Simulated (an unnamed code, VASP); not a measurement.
Two plane-wave programs on Si2W

```
Si W
1.0
     4.61400    0.00000    0.00000
    -2.30700    3.99584    0.00000
     0.00000    0.00000    6.64635
Si W
6 3
Direct
  0.83634 0.67268 0.50000
  0.16366 0.83634 0.83333
  0.67268 0.83634 0.16667
  0.16366 0.32732 0.50000
  0.83634 0.16366 0.83333
  0.32732 0.16366 0.16667
  0.00000 0.50000 0.16667
  0.50000 0.50000 0.83333
  0.50000 0.00000 0.50000
```

Alike in both runs: functional PBE; k mesh 12 × 12 × 6; occupations gaussian, width 0.1 eV; no spin polarisation.

The unnamed code relaxed the structure, and its values are those at the end. VASP's run is a single point on that final structure, the one shown.

|  | VASP | unnamed code |
| --- | --- | --- |
| version | VASP 6.6.1 | unnamed code |
| potentials or method | VASP PAW PBE potentials, release 64 (Si, W_sv) | scalar-relativistic, plane waves, PAW |
| plane-wave cutoff (eV) | 520 | 420 |
| valence electrons in the cell | 66 | 66 |

|  | VASP | unnamed code | unnamed code less VASP |
| --- | --- | --- | --- |
| gap on the k mesh at the Fermi level (eV) | 0.01 | 0.01 | +0.001 |
| least direct gap on the mesh (eV) | 0.64 | 0.64 | 0.000 |
| pressure (GPa) | 0.1 | 0.0 | -0.08 |

Spin-orbit coupling is off throughout.

How long it took:

- unnamed code: 63 s of wall time on 1 thread of an AMD EPYC 9R45 (Zen 5), started by `dft run input.yaml --threads 1 --pin off --max-ram 2560MiB --backend cpu --events-out ev --progress --plain --runs-dir out`.

Each run was timed once on a host shared with other jobs, which can slow it. The unnamed code's time covers its whole relaxation, of 4 steps. The unnamed code was a development build. These times show the scale of the cost.
